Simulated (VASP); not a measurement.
The system is Na3Ga.

```
CELL_PARAMETERS angstrom
5.27000 0.00000 0.00000
0.00000 5.27000 0.00000
0.00000 0.00000 5.27000
ATOMIC_POSITIONS crystal
Ga 0.00000 0.00000 0.00000
Na 0.50000 0.00000 0.00000
Na 0.00000 0.00000 0.50000
Na 0.00000 0.50000 0.00000
```

```yaml
Program: VASP 6.6.1
Task: relaxation of cell and atoms
Functional: PBEsol
Potentials_or_basis: VASP PAW PBE potentials, release 64 (Ga_d, Na_sv)
Cutoff: 1130 eV
k_mesh: 4 × 4 × 4
Occupations: fermi-dirac, width 0.05 eV
Spin: no spin polarisation
```

At the start: pressure 3.7 GPa; volume 36.59 Å³/atom.

Problem. How do energy, volume and symmetry change on relaxing?

Solution. Over 4 steps the energy falls by 96.0 meV/atom and the volume is 47.03 Å³/atom (+28.5 %); space group Pm-3m (No. 221, to 0.1 Å) before and after.

Step by step:
```
step  energy change (eV)  largest force (eV/Å)  pressure (GPa)  volume (Å³)
   1              0.0000                0.0000            3.65       146.36
   2             -0.2851                0.0000            1.51       164.75
   3             -0.3776                0.0000            0.35       181.87
   4             -0.3840                0.0000            0.03       188.11
```

Final structure:
```
CELL_PARAMETERS angstrom
5.72977 0.00000 0.00000
0.00000 5.72977 0.00000
0.00000 0.00000 5.72977
ATOMIC_POSITIONS crystal
Ga 0.00000 0.00000 0.00000
Na 0.50000 0.00000 0.00000
Na 0.00000 0.00000 0.50000
Na 0.00000 0.50000 0.00000
```

Caveat: the volume moved by over 15 % at a fixed basis, so the end points are rough; the PAW data sets were made with another functional, which shifts forces and pressure a little.

Timing: the PBEsol cell relaxation behind this (4 atoms in its input) needed 4.6 min (wall time) on one MPI rank of AMD EPYC 9R45 (Zen 5). Command: `mpirun -np 1 vasp_std > vasp.out`. The host was shared with other jobs, which can slow a run.
